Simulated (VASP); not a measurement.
C: single point with PBEsol+D3(BJ)

Crystal: C.

```xyz
2
Lattice="1.2290 0.7096 3.2830 -1.2290 0.7096 3.2830 0.0000 -1.4192 3.2830" Properties=species:S:1:pos:R:3 pbc="T T T"
C     0.0000   -0.0400    1.6724
C     0.0000    0.0400    8.1765
```

This cell differs from its parent crystal: atoms displaced along several vibrational modes.

```json
{
 "Program": "VASP 6.6.1",
 "Task": "single point",
 "Functional": "PBEsol",
 "Dispersion": "D3(BJ)",
 "Potentials or basis": "VASP PAW PBE potentials, release 64 (C)",
 "Cutoff": "520 eV",
 "k mesh": "15 × 15 × 15",
 "Occupations": "gaussian, width 0.05 eV",
 "Spin": "no spin polarisation"
}
```

```yaml
Pressure: 3.8 GPa
Largest_force: 4.918 eV/Å
Dispersion_energy_per_atom: -0.113 eV
```

Forces on the atoms (eV/Å):
```
C    0.000  4.817 -0.992
C    0.000 -4.817  0.992
```

Stress tensor (GPa, compression positive):
```
-4.56  0.00  0.00
 0.00 16.29  2.78
 0.00  2.78 -0.37
```

Wall time 94 s on 1 thread of Intel(R) Xeon(R) 6975P-C (Granite Rapids), with other jobs on the host, peak memory 0.27 GiB.

Caveat: the cell differs from its parent crystal (atoms displaced along several vibrational modes); the stress differs along the axes, from -5 to 16 GPa; the PAW data sets were made with another functional, which shifts forces and pressure a little.
